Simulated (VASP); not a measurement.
# AlFe (Pm-3m) in VASP: settings compared

Aim: see how the results for AlFe move with the level of theory and the settings. Levels: PBEsol, r2SCAN, PBE. Tasks: single point.

All numbers are computed with VASP 6.6.1; they aren't measurements. Logs are shortened: lines on timing, memory, paths and dates and some standing lists are left out, and cuts for length are marked.

## (1) The cell of the first run

Symmetry: Pm-3m, No. 221, cubic system. The conventional cell has a = 2.874 Å, b = 2.874 Å, c = 2.874 Å, α = 90.00°, β = 90.00°, γ = 90.00°. Al (site symmetry m-3m) has 8 Fe at 2.49 Å and 6 Al at 2.87 Å within 3.3 Å. Fe (site symmetry m-3m) has 8 Al at 2.49 Å and 6 Fe at 2.87 Å within 3.3 Å.

## (2) Single point, PBEsol, collinear spin, ferromagnetic start

INCAR reads:

```
SYSTEM = AlFe
PREC = Accurate ; ENCUT = 520
EDIFF = 1E-6 ; ISMEAR = 0
SIGMA = 0.1 ; LREAL = .False.
LASPH = .True. ; NELM = 150
ALGO = Fast ; ISIF = 2
LWAVE = .False. ; LCHARG = .False.
ISPIN = 2 ; MAGMOM = 0 0.77
LORBIT = 11 ; LMAXMIX = 4
GGA = PS ; NBANDS = 16
```

KPOINTS reads:

```
regular mesh
0
Gamma
  14 14 14
  0 0 0
```

POSCAR reads:

```
AlFe
1.0
    2.8743308634      0.0000000000      0.0000000000
    0.0000000000      2.8743308634      0.0000000000
    0.0000000000      0.0000000000      2.8743308634
Al Fe
1 1
Direct
    0.0000000000      0.0000000000      0.0000000000
    0.5000000000      0.5000000000      0.5000000000
```

Potentials or basis: VASP PAW PBE potentials, release 64 (Al, Fe).

Command:

```bash
$ cat potpaw_PBE.64/Al/POTCAR potpaw_PBE.64/Fe/POTCAR > POTCAR
$ mpirun -np 1 vasp_std > vasp.out
```

OUTCAR:

```text
SYSTEM = AlFe
   PREC = Accurate
   ENCUT = 520
   EDIFF = 1E-6
   ISMEAR = 0
   LREAL = .False.
   LASPH = .True.
   NELM = 150
   ISIF = 2
   ISPIN = 2
   LORBIT = 11
   GGA = PS

 ion  position               nearest neighbor table
   1  0.000  0.000  0.000-   2 2.49   2 2.49   2 2.49   2 2.49   2 2.49   2 2.49   2 2.49   2 2.49

   2  0.500  0.500  0.500-   1 2.49   1 2.49   1 2.49   1 2.49   1 2.49   1 2.49   1 2.49   1 2.49

  LATTYP: Found a simple cubic cell.
 ALAT       =     2.8743308634

  Lattice vectors:

 A1 = (   2.8743308634,   0.0000000000,   0.0000000000)
 A2 = (   0.0000000000,   2.8743308634,   0.0000000000)
 A3 = (   0.0000000000,   0.0000000000,   2.8743308634)

Analysis of symmetry for initial positions (statically):
=====================================================================
 Subroutine PRICEL returns:
 Original cell was already a primitive cell.

 Routine SETGRP: Setting up the symmetry group for a
 simple cubic supercell.

 Subroutine GETGRP returns: Found 48 space group operations
 (whereof 48 operations were pure point group operations)
 out of a pool of 48 trial point group operations.

The static configuration has the point symmetry O_h .

Analysis of symmetry for dynamics (positions and initial velocities):
=====================================================================
 Subroutine PRICEL returns:
 Original cell was already a primitive cell.

 Routine SETGRP: Setting up the symmetry group for a
 simple cubic supercell.

 Subroutine GETGRP returns: Found 48 space group operations
 (whereof 48 operations were pure point group operations)
 out of a pool of 48 trial point group operations.

The dynamic configuration has the point symmetry O_h .

Analysis of structural, dynamic, and magnetic symmetry:
=====================================================================
 Subroutine PRICEL returns:
 Original cell was already a primitive cell.

 Routine SETGRP: Setting up the symmetry group for a
 simple cubic supercell.

 Subroutine GETGRP returns: Found 48 space group operations
 (whereof 48 operations were pure point group operations)
 out of a pool of 48 trial point group operations.

The overall configuration has the point symmetry O_h .

 Subroutine INISYM returns: Found 48 space group operations
 (whereof 48 operations are pure point group operations),
 and found     1 'primitive' translations

----------------------------------------------------------------------------------------

[... 113 lines left out ...]
  volume/ion in A,a.u.               =      11.87        80.13
  Fermi-wavevector in a.u.,A,eV,Ry     =   1.266686  2.393689 21.830458  1.604493
  Thomas-Fermi vector in A             =   2.399874
   LORBIT       =     11    0 simple, 1 ext, 2 COOP (PROOUT), +10 PAW based schemes
   GGA     = PS    functional components
   LHFCALC =     F    Hartree Fock is set to
   AEXX    =    0.0000 exact exchange contribution
   IVDW    =     0    specifies the selected vdW correction
   LEPSILON=     F    determine dielectric tensor
   LRPA    =     F    only Hartree local field effects (RPA)
 spin polarized calculation
 RMM-DIIS sequential band-by-band and
 Gauss-broadening in eV      SIGMA  =   0.10
  energy-cutoff  :      520.00
  volume of cell :       23.75
 maximum number of plane-waves:       657
 NGX is ok and might be reduce to    24
   NGX = 11   NGY = 11   NGZ = 11

 number of electron      10.9999994 magnetization       0.6733593

 Free energy of the ion-electron system (eV)
  ---------------------------------------------------
  ext. energy  EPLUGINS =         0.00000000
  ---------------------------------------------------
  free energy    TOTEN  =       -13.72412577 eV

  energy without entropy =      -13.71290753  energy(sigma->0) =      -13.71851665

 E-fermi :   7.8984     XC(G=0): -12.2585

 val. band max:        7.8966596633   @ k =   0.5000   0.3571   0.3571
 cond. band min:       7.8995616026   @ k =   0.1429   0.1429   0.1429
 fundamental gap:      0.0029019393
 Fermi energy:         7.8983895540

 spin component 1

 k-point     1 :       0.0000    0.0000    0.0000
  band No.  band energies     occupation
      1      -2.5130      1.00000
      2       5.3647      1.00000
      3       5.3647      1.00000
      4       7.5582      1.00000
      5       7.5582      1.00000
      6       7.5582      1.00000
[... 435 lines left out ...]
      5       6.8398      1.00000
      6       7.2960      1.00000
[... 8 lines left out ...]
     15      26.4800      0.00000
     16      29.3568      0.00000

 [... further k-points ...]

 spin component 2

 k-point     1 :       0.0000    0.0000    0.0000
  band No.  band energies     occupation
      1      -2.4949      1.00000
      2       5.7351      1.00000
      3       5.7351      1.00000
      4       8.3377      0.00000
      5       8.3377      0.00000
      6       8.3377      0.00000
[... 435 lines left out ...]
      5       7.5403      1.00000
      6       8.0471      0.01775
[... 8 lines left out ...]
     15      26.5278      0.00000
     16      29.3603      0.00000

 [... further k-points ...]
[... 5 lines left out ...]
  --------------------------------------------------------------------------------------
  -------------------------------------------------------------------------------------
  Total       -0.7871925     -0.7871925     -0.7871925     -0.0000000     -0.0000000     -0.0000000
  in kB      -53.1106043    -53.1106043    -53.1106043     -0.0000000     -0.0000000     -0.0000000
  external PRESSURE =     -53.1106043 kB  Pullay stress =       0.0000000 kB

 VOLUME and BASIS-vectors are now :
 -----------------------------------------------------------------------------
  energy-cutoff  :      520.00
  volume of cell :       23.75
      direct lattice vectors                 reciprocal lattice vectors
     2.874330863  0.000000000  0.000000000     0.347907060  0.000000000  0.000000000
     0.000000000  2.874330863  0.000000000     0.000000000  0.347907060  0.000000000
     0.000000000  0.000000000  2.874330863     0.000000000  0.000000000  0.347907060

 POSITION                                       TOTAL-FORCE (eV/Angst)
 -----------------------------------------------------------------------------------
      0.00000      0.00000      0.00000         0.000000      0.000000      0.000000
      1.43717      1.43717      1.43717         0.000000      0.000000      0.000000
 -----------------------------------------------------------------------------------
    total drift:                                0.000000     -0.000000     -0.000000

  FREE ENERGIE OF THE ION-ELECTRON SYSTEM (eV)
  ---------------------------------------------------
  free  energy   TOTEN  =       -13.7241257711 eV

  energy  without entropy=      -13.7129075286  energy(sigma->0) =      -13.71851665

 total charge

# of ion       s       p       d       tot
------------------------------------------
    1        0.399   0.436   0.000   0.835
    2        0.434   0.504   6.491   7.429
--------------------------------------------------
tot          0.833   0.939   6.491   8.264

 magnetization (x)

# of ion       s       p       d       tot
------------------------------------------
    1       -0.007  -0.015   0.000  -0.022
    2       -0.001   0.006   0.704   0.709
--------------------------------------------------
tot         -0.008  -0.008   0.704   0.687
```

stdout:

```text
POSCAR found type information on POSCAR AlFe
 POSCAR found :  2 types and       2 ions
 scaLAPACK will be used
 -----------------------------------------------------------------------------
|                                                                             |
|                                                                             |
|     You enforced a specific xc type in the INCAR file but a different       |
|     I HOPE YOU KNOW WHAT YOU ARE DOING!                                     |
|                                                                             |
 -----------------------------------------------------------------------------

 LDA part: xc-table for (Slater+PW92), standard interpolation
 POSCAR, INCAR and KPOINTS ok, starting setup
 FFT: planning ... GRIDC
 FFT: planning ... GRID_SOFT
 FFT: planning ... GRID
 WAVECAR not read
 entering main loop
WARNING in EDDRMM: call to ZHEGV failed, returncode =   8  4     15
WARNING in EDDRMM: call to ZHEGV failed, returncode =   8  4     14
```

It took 2.1 min on 1 thread of AMD EPYC 7R43 (Zen 3), shared host; peak memory 0.16 GiB.

What came out:

```
Free energy                                           : -13.7241 eV
Pressure                                              : -5.3 GPa
Net moment                                            : 0.67 μB per cell
Site moments                                          : Al -0.02; Fe +0.71 μB
Valence electrons inside the program's atomic spheres : Al 0.83; Fe 7.43
```

Levels at points of the mesh, in eV from the Fermi level:
Spin up:
```
           k point  band 2  band 3  band 4  band 5  band 6  band 7  band 8  band 9  band 10  band 11
(0.00, 0.00, 0.00)   -2.53   -2.53   -0.34   -0.34   -0.34    6.35    6.35    6.35     9.32     9.32
(0.50, 0.00, 0.00)   -6.04   -1.91   -1.29   -1.29   -0.22    0.88    8.72   11.02    11.02    11.97
(0.50, 0.50, 0.00)   -2.57   -2.12   -2.12   -1.06   -1.06    0.43    3.21    4.09    12.84    16.07
(0.50, 0.50, 0.50)   -3.60   -3.60    0.47    0.47    2.94    2.94    2.94    4.30     5.96     5.96
```
Spin down:
```
           k point  band 3  band 4  band 5  band 6  band 7  band 8
(0.00, 0.00, 0.00)   -2.16    0.44    0.44    0.44    6.39    6.39
(0.50, 0.00, 0.00)   -1.48   -0.61   -0.61    0.57    1.38    8.64
(0.50, 0.50, 0.00)   -2.11   -2.11   -0.35   -0.35    0.97    3.55
(0.50, 0.50, 0.50)   -3.21    1.02    1.02    3.01    3.01    3.01
```

Caveat: the cell stands under tension; the PAW data sets were made with another functional, which shifts forces and pressure a little.

## (3) Single point, r2SCAN, collinear spin, ferromagnetic start

POSCAR is that of step 2.

INCAR.step1 reads:

```
SYSTEM = AlFe
ALGO = Normal ; EDIFF = 1E-4
ENCUT = 520 ; GGA = PE
ISMEAR = 0 ; ISPIN = 2
LASPH = .TRUE. ; LCHARG = .FALSE.
LMAXMIX = 4 ; LREAL = .FALSE.
LWAVE = .TRUE. ; MAGMOM = 0 4
NBANDS = 16 ; NELM = 150
PREC = Accurate ; SIGMA = 0.1
```

INCAR.step2 reads:

```
SYSTEM = AlFe
ALGO = Normal ; EDIFF = 1E-7
ENCUT = 520 ; ISIF = 2
ISMEAR = 0 ; ISPIN = 2
ISTART = 1 ; LASPH = .TRUE.
LCHARG = .FALSE. ; LMAXMIX = 4
LMIXTAU = .TRUE. ; LORBIT = 11
LREAL = .FALSE. ; LWAVE = .FALSE.
MAGMOM = 0 4 ; METAGGA = R2SCAN
NBANDS = 16 ; NELM = 150
PREC = Accurate ; SIGMA = 0.1
```

KPOINTS reads:

```
k-points
0
G
  14 14 14
  0 0 0
```

Potentials or basis: VASP PAW PBE potentials, release 64 (Al, Fe).

Command:

```bash
$ cat potpaw_PBE.64/Al/POTCAR potpaw_PBE.64/Fe/POTCAR > POTCAR
$ cp INCAR.step1 INCAR
$ mpirun -np 1 vasp_std > vasp.out
$ cp INCAR.step2 INCAR
$ mpirun -np 1 vasp_std > vasp.out
```

It took 6.6 min on 1 thread of AMD EPYC 7R43 (Zen 3), shared host; peak memory 0.17 GiB.

Results (log left out):

```yaml
Free_energy: -21.3583 eV
Pressure: -4.8 GPa
Net_moment: 0.78 μB per cell
Site_moments: Al -0.04; Fe +0.87 μB
Valence_electrons_inside_the_program's_atomic_spheres: Al 0.85; Fe 7.43
```

Levels at points of the mesh, in eV from the Fermi level:
Spin up:
```tsv
k point	band 4	band 5	band 6	band 7	band 8	band 9
(0.00, 0.00, 0.00)	-0.86	-0.86	-0.86	6.67	6.67	6.67
(0.50, 0.00, 0.00)	-1.79	-1.79	-0.74	0.82	9.02	11.48
(0.50, 0.50, 0.00)	-2.39	-1.58	-1.58	0.35	3.25	4.01
(0.50, 0.50, 0.50)	0.40	0.40	2.90	2.90	2.90	4.96
```
Spin down:
| k point | band 2 | band 3 | band 4 | band 5 | band 6 | band 7 | band 8 | band 9 |
| --- | --- | --- | --- | --- | --- | --- | --- | --- |
| (0.00, 0.00, 0.00) | -2.23 | -2.23 | 0.51 | 0.51 | 0.51 | 6.66 | 6.66 | 6.66 |
| (0.50, 0.00, 0.00) | -6.47 | -1.46 | -0.61 | -0.61 | 0.65 | 1.55 | 8.82 | 11.60 |
| (0.50, 0.50, 0.00) | -2.50 | -2.50 | -2.37 | -0.33 | -0.33 | 1.14 | 3.76 | 4.86 |
| (0.50, 0.50, 0.50) | -3.47 | -3.47 | 1.19 | 1.19 | 2.95 | 2.95 | 2.95 | 4.80 |

Caveat: the cell stands under tension; the PAW data sets were made with another functional, which shifts forces and pressure a little.

## (4) Single point, PBE, collinear spin, ferromagnetic start

INCAR reads:

```
  PREC = Accurate
  ENCUT = 520
  EDIFF = 1E-7
  ISMEAR = 0
  SIGMA = 0.1
  LREAL = F
  LASPH = T
  NELM = 150
  ALGO = Normal
  ISIF = 2
  LWAVE = F
  LCHARG = F
  ISPIN = 2
  MAGMOM = 0 0.85
  LORBIT = 11
  LMAXMIX = 4
  GGA = PE
  NBANDS = 16
```

KPOINTS reads:

```
Automatic mesh
0
Gamma
  14 14 14
```

POSCAR reads:

```
AlFe
1.0
    2.8743308737      0.0000000000      0.0000000000
    0.0000000000      2.8743308737      0.0000000000
    0.0000000000      0.0000000000      2.8743308737
Al Fe
1 1
Direct
    0.0000000000      0.0000000000      0.0000000000
    0.5000000000      0.5000000000      0.5000000000
```

Command:

```bash
$ cat potpaw_PBE.64/Al/POTCAR potpaw_PBE.64/Fe/POTCAR > POTCAR
$ mpirun -np 1 vasp_std > vasp.out
```

Wall time 2.5 min (1 thread of AMD EPYC 7R43 (Zen 3), shared host); peak memory 0.16 GiB.

Results (log left out):

```
Free energy                                           : -12.6532 eV
Pressure                                              : 0.0 GPa
Net moment                                            : 0.67 μB per cell
Site moments                                          : Al -0.02; Fe +0.71 μB
Valence electrons inside the program's atomic spheres : Al 0.84; Fe 7.42
```

Levels at points of the mesh, in eV from the Fermi level:
Spin up:
```tsv
k point	band 2	band 3	band 4	band 5	band 6	band 7	band 8	band 9	band 10	band 11
(0.00, 0.00, 0.00)	-2.50	-2.50	-0.37	-0.37	-0.37	6.36	6.36	6.36	9.32	9.32
(0.50, 0.00, 0.00)	-6.02	-1.87	-1.32	-1.32	-0.25	0.91	8.72	11.05	11.05	11.95
(0.50, 0.50, 0.00)	-2.53	-2.12	-2.12	-1.09	-1.09	0.46	3.25	4.04	12.84	16.09
(0.50, 0.50, 0.50)	-3.62	-3.62	0.50	0.50	2.97	2.97	2.97	4.27	5.92	5.92
```
Spin down:
| k point | band 2 | band 3 | band 4 | band 5 | band 6 | band 7 | band 8 | band 9 |
| --- | --- | --- | --- | --- | --- | --- | --- | --- |
| (0.00, 0.00, 0.00) | -2.15 | -2.15 | 0.43 | 0.43 | 0.43 | 6.39 | 6.39 | 6.39 |
| (0.50, 0.00, 0.00) | -5.95 | -1.47 | -0.62 | -0.62 | 0.57 | 1.38 | 8.61 | 11.14 |
| (0.50, 0.50, 0.00) | -2.24 | -2.12 | -2.12 | -0.35 | -0.35 | 0.97 | 3.57 | 4.56 |
| (0.50, 0.50, 0.50) | -3.22 | -3.22 | 1.02 | 1.02 | 3.03 | 3.03 | 3.03 | 4.20 |

## (5) Single point, PBE, collinear spin, ferromagnetic start

INCAR reads:

```
  ALGO = Normal
  EDIFF = 1E-7
  ENCUT = 520
  GGA = PE
  ISIF = 2
  ISMEAR = 0
  ISPIN = 2
  LASPH = T
  LCHARG = F
  LMAXMIX = 4
  LORBIT = 11
  LREAL = F
  LWAVE = F
  MAGMOM = 0 0 0 0 0.77 0.77 0.77 0.77
  NBANDS = 36
  NELM = 150
  PREC = Accurate
  SIGMA = 0.1
```

KPOINTS reads:

```
k-points
0
Gamma
  8 8 8
```

POSCAR reads:

```
AlFe
1.0
   -2.8743308737      2.8743308737      2.8743308737
    2.8743308737     -2.8743308737      2.8743308737
    2.8743308737      2.8743308737     -2.8743308737
Al Fe
4 4
Direct
    0.0000000000      0.5000000000      0.5000000000
    0.5000000000      0.0000000000      0.5000000000
    0.5000000000      0.5000000000      0.0000000000
    0.0000000000      0.0000000000      0.0000000000
    0.5000000000      0.5000000000      0.5000000000
    0.0000000000      0.0000000000      0.5000000000
    0.0000000000      0.5000000000      0.0000000000
    0.5000000000      0.0000000000      0.0000000000
```

Command:

```bash
$ cat potpaw_PBE.64/Al/POTCAR potpaw_PBE.64/Fe/POTCAR > POTCAR
$ mpirun -np 1 vasp_std > vasp.out
```

It took 5.9 min on 1 thread of AMD EPYC 7R43 (Zen 3), shared host; peak memory 0.34 GiB.

It converged, with:

| Item | Value |
| --- | --- |
| Free energy | -50.6200 eV |
| Pressure | 0.0 GPa |
| Net moment | 2.80 μB per cell |
| Site moments | Al -0.02; Fe +0.74 μB |
| Valence electrons inside the program's atomic spheres | Al 0.84; Fe 7.42 |

Levels at points of the mesh, in eV from the Fermi level:
Spin up:
```csv
k point,band 22,band 23,band 24,band 25,band 26,band 27
"(0.00, 0.00, 0.00)",-0.39,-0.39,-0.39,0.43,0.43,0.43
"(0.50, 0.00, 0.00)",-0.75,-0.16,-0.16,0.94,0.94,2.31
"(0.50, 0.50, 0.50)",0.47,0.47,0.88,0.88,0.88,2.95
```
Spin down:
```
           k point  band 17  band 18  band 19  band 20  band 21  band 22  band 23  band 24
(0.00, 0.00, 0.00)    -0.35    -0.35    -0.35    -0.35    -0.35     0.43     0.43     0.43
(0.50, 0.00, 0.00)    -0.45    -0.45    -0.12    -0.12     0.04     0.04     0.38     0.38
(0.50, 0.50, 0.50)    -0.62    -0.62     0.57     0.57     0.57     1.03     1.03     1.39
```

## (6) Summary

| level | cell | k mesh | gap on the mesh (eV) | pressure (GPa) | moment (μB) |
| --- | --- | --- | --- | --- | --- |
| PBEsol | a = 2.874 Å, 2 atoms, atomic positions A | 14 × 14 × 14 | none | -5.3 | 0.67 |
| r2SCAN | a = 2.874 Å, 2 atoms, atomic positions A | 14 × 14 × 14 | none | -4.8 | 0.78 |
| PBE | a = 2.874 Å, 2 atoms, atomic positions A | 14 × 14 × 14 | none | 0.0 | 0.67 |
| PBE | a = 4.978 Å, angles 109.5°, 8 atoms, atomic positions B | 8 × 8 × 8 | none | 0.0 | 2.80 |

Alike in all rows: task single point; potentials or basis VASP PAW PBE potentials, release 64 (Al, Fe); spin collinear, ferromagnetic start; cutoff (eV) 520; smearing gaussian 0.1 eV.

The pressure there spans -5.3 GPa (PBEsol) to 0.0 GPa (PBE); a positive pressure means that this level wants a larger cell, a negative one a smaller.

Caveats: the cell stands under tension (at least some runs); the PAW data sets were made with another functional, which shifts forces and pressure a little (at least some runs).

Absolute energies hang on the potentials; compare differences alone.
